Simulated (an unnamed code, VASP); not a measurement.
## Y3N in VASP and in the unnamed code

The input INCAR:

```
SYSTEM = Y3N
ALGO     = Normal         ! electronic algorithm
EDIFF    = 1E-6           ! SCF threshold, eV
ENCUT    = 520            ! plane-wave cutoff, eV
GGA      = PE             ! functional
ISIF     = 2              ! what is computed and relaxed
ISMEAR   = 0              ! smearing method
LASPH    = .True.         ! aspherical terms in the spheres
LCHARG   = .False.        ! write CHGCAR
LREAL    = .False.        ! projectors in reciprocal space
LWAVE    = .False.        ! write WAVECAR
NBANDS   = 27             ! bands
NELM     = 80             ! most SCF steps
PREC     = Accurate       ! precision mode
SIGMA    = 0.1            ! smearing width, eV
```

Contents of KPOINTS:

```
k-points
0
Gamma
  6 6 6
  0 0 0
```

POSCAR

```
Y3N
1.0
    0.0000000000      3.2225516500      3.2225516500
    3.2225516500      0.0000000000      3.2225516500
    3.2225516500      3.2225516500      0.0000000000
Y N
3 1
Direct
    0.2500000000      0.2500000000      0.2500000000
    0.7500000000      0.7500000000      0.7500000000
    0.5000000000      0.5000000000      0.5000000000
    0.0000000000      0.0000000000      0.0000000000
```

Input for the unnamed code:

```yaml
crystal:
  lattice:
    - [0.0, 3.22255165, 3.22255165]
    - [3.22255165, 0.0, 3.22255165]
    - [3.22255165, 3.22255165, 0.0]
  atoms:
    - { symbol: "Y", position: [0.25, 0.25, 0.25] }
    - { symbol: "Y", position: [0.75, 0.75, 0.75] }
    - { symbol: "Y", position: [0.5, 0.5, 0.5] }
    - { symbol: "N", position: [0.0, 0.0, 0.0] }
basis:
  ecutwfc: 420
kpoints:
  mp_grid: { grid: [6, 6, 6] }
hamiltonian:
  xc: pbe
scf:
  occupations: { method: gaussian, width: 0.1 }
  lower_state_search: "off"
output:
  forces: true
  stress: true
  eigenvalues: true
```

Alike in both runs: task single point; functional PBE; k mesh 6 × 6 × 6; occupations gaussian, width 0.1 eV; no spin polarisation.

```csv
,VASP,unnamed code
version,VASP 6.6.1,unnamed code
potentials or method,"VASP PAW PBE potentials, release 64 (Y_sv, N)","scalar-relativistic, plane waves, PAW"
plane-wave cutoff (eV),520,420
valence electrons in the cell,38,38
```

|  | VASP | unnamed code | unnamed code less VASP |
| --- | --- | --- | --- |
| gap on the k mesh at the Fermi level (eV) | none | none | - |
| pressure (GPa) | 22.4 | 22.3 | -0.13 |

A gap of «none» marks a metal or a gap that the smearing closes. The functional is the same, so the differences come from potentials, cutoffs and numerics.

Cost of the runs:

- unnamed code: 2.6 s of wall time on 1 thread of an Arm Neoverse N1, started by `dft run input.yaml --threads 1 --pin off --max-ram 2048MiB --backend cpu --events-out ev --progress --plain --runs-dir out`.

Each time is that of a single run on a host shared with other jobs, which can slow it. A run may also have computed things that aren't shown. The unnamed code was a development build. These times show the scale of the cost.
